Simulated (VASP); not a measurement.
Input of a VASP 6.6.1 run:

The input INCAR:

```
PREC     = Accurate       # precision mode
ENCUT    = 520            # plane-wave cutoff, eV
EDIFF    = 1E-7           # SCF threshold, eV
ISMEAR   = -1             # smearing method
SIGMA    = 0.1            # smearing width, eV
LREAL    = F              # projectors in reciprocal space
LASPH    = T              # aspherical terms in the spheres
NELM     = 80             # most SCF steps
ALGO     = Normal         # electronic algorithm
ISIF     = 2              # what is computed and relaxed
LWAVE    = F              # write WAVECAR
LCHARG   = F              # write CHGCAR
GGA      = RE             # functional
NBANDS   = 10             # bands
```

File KPOINTS:

```
Automatic mesh
0
Gamma
  17 17 17
```

Contents of POSCAR:

```
Co
1.0
    0.0000000000      1.7388167297      1.7388167297
    1.7388167297      0.0000000000      1.7388167297
    1.7388167297      1.7388167297      0.0000000000
Co
1
Direct
    0.0000000000      0.0000000000      0.0000000000
```

Potentials or basis: VASP PAW PBE potentials, release 64 (Co).

Run with:

```console
$ cat potpaw_PBE.64/Co/POTCAR > POTCAR
$ mpirun -np 1 vasp_std > vasp.out
```

(1) Predict the pressure.

Results:

(1) -0.6 GPa.

Caveat: the PAW data sets were made with another functional, which shifts forces and pressure a little; the run has no spin polarisation.

Cost: the revPBE single point behind this took 34 s of wall time on one MPI rank of Intel Xeon 8259CL. The host was shared with other jobs, which can slow a run.
